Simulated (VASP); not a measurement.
The system is ZrNb2C3.

```xyz
6
Lattice="5.6255 0.0000 0.0000 -2.8128 4.8718 0.0000 0.0000 0.0000 3.0881" Properties=species:S:1:pos:R:3 pbc="T T T"
Zr    0.0000    0.0000    0.0000
Nb    0.0000    3.2479    0.0000
Nb    2.8128    1.6239    0.0000
C     2.8128    0.0000    1.5441
C     1.4064    2.4359    1.5441
C    -1.4064    2.4359    1.5441
```

The cell was generated, and may not be a known phase.

* Program: VASP 6.6.1
* Task: relaxation of cell and atoms
* Functional: PBE
* Potentials or basis: VASP PAW PBE potentials, release 64 (Zr_sv, Nb_sv, C)
* Cutoff: 600 eV
* k mesh: 6 × 6 × 6
* Occupations: gaussian, width 0.1 eV
* Spin: no spin polarisation

At the start: pressure -14.7 GPa; volume 14.11 Å³/atom.

How do energy, volume and symmetry change on relaxing?

Over 4 steps the energy falls by 56.9 meV/atom and the volume is 13.09 Å³/atom (-7.2 %); space group P6/mmm (No. 191, to 0.1 Å) before and after.

Step by step:
```csv
step,energy change (eV),largest force (eV/Å),pressure (GPa),volume (Å³)
1,0.0000,0.0000,-14.70,84.64
2,0.6622,0.0000,35.58,69.69
3,-0.3407,0.0000,-0.67,78.78
4,-0.3414,0.0000,-0.01,78.55
```

Final structure:
```
Zr Nb C
1.0
     5.52309    0.00000    0.00000
    -2.76154    4.78313    0.00000
     0.00000    0.00000    2.97346
Zr Nb C
1 2 3
Direct
  0.00000 0.00000 0.00000
  0.33333 0.66667 0.00000
  0.66667 0.33333 0.00000
  0.50000 0.00000 0.50000
  0.50000 0.50000 0.50000
  0.00000 0.50000 0.50000
```

The PBE cell relaxation behind this (6 atoms in its input) took 2.8 min on one MPI rank of Intel Xeon 6975P-C (Granite Rapids). Launch command: `mpirun -np 1 vasp_std > vasp.out`. The host was shared with other jobs.
